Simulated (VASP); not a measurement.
**Ta: relaxation of cell and atoms with LDA**

The system is Ta.

```
Ta
1.0
     2.35827    0.00000    0.00000
    -1.17913    2.04232    0.00000
     0.00000    0.00000    2.22536
Ta
1
Cartesian
  0.0000 0.0000 0.0000
```

This isn't the form of Ta at room conditions, which is bcc.

| Quantity | Value |
| --- | --- |
| Program | VASP 6.6.1 |
| Task | relaxation of cell and atoms |
| Functional | LDA |
| Potentials or basis | VASP PAW LDA potentials, release 64 (Ta_pv) |
| Cutoff | 500 eV |
| k mesh | 19 × 19 × 17 |
| Occupations | fermi-dirac, width 0.08 eV |
| Spin | no spin polarisation |
| Target pressure | 290 GPa |
| Dipole correction | no |
| Further INCAR settings | ALGO = Normal; EDIFF = 1e-07; IBRION = 2; EDIFFG = -0.005; NSW = 32; ISIF = 3 |

```json
{
  "Relaxed volume": "10.80 Å³/atom",
  "Relaxed cell": "a = 2.364 Å, b = 2.364 Å, c = 2.231 Å, α = 90.00°, β = 90.00°, γ = 120.00°",
  "Space group after relaxing (to 0.1 Å)": "P6/mmm (No. 191)",
  "Energy change on relaxing (the run minimises the enthalpy)": "-145.1 meV/atom",
  "Ionic steps": "9",
  "Pressure after relaxing": "290.0 GPa",
  "Band gap on the k mesh": "zero (an odd number of electrons rules out a gap without spin polarisation)"
}
```

Step by step:
```tsv
step	energy change (eV)	largest force (eV/Å)	pressure (GPa)	volume (Å³)
1	0.0000	0.0000	298.25	10.72
2	-1.4058	0.0000	218.29	11.60
3	-0.1508	0.0000	289.67	10.80
4	-0.1448	0.0000	289.99	10.80
5	-0.1420	0.0000	290.16	10.80
6	-0.1446	0.0000	290.12	10.80
7	-0.1426	0.0000	290.14	10.80
8	-0.1611	0.0000	289.10	10.81
9	-0.1451	0.0000	290.00	10.80
```

Final structure:
```cif
data_structure
_symmetry_space_group_name_H-M 'P 1'
_symmetry_Int_Tables_number 1
_cell_length_a 2.3638
_cell_length_b 2.3638
_cell_length_c 2.2312
_cell_angle_alpha 90.000
_cell_angle_beta 90.000
_cell_angle_gamma 120.000
_cell_volume 10.80
loop_
_atom_site_label
_atom_site_type_symbol
_atom_site_fract_x
_atom_site_fract_y
_atom_site_fract_z
_atom_site_occupancy
Ta1 Ta 0.00000 0.00000 0.00000 1
```

Levels at points of the mesh, in eV from the Fermi level:
```tsv
k point	band 1	band 2	band 3	band 4	band 5	band 6	band 7	band 8	band 9
(0.00, 0.00, 0.00)	-31.86	-31.79	-31.79	-9.65	-6.80	-0.64	-0.64	11.73	11.73
```

Run time: 3.2 min on 1 thread of Intel Xeon 8481C (shared host), peak memory 0.16 GiB.

Caveat: the cell is relaxed towards a set pressure, so the run minimises the enthalpy, not the energy; spin-orbit coupling is left out, which moves the levels of the heavy elements.
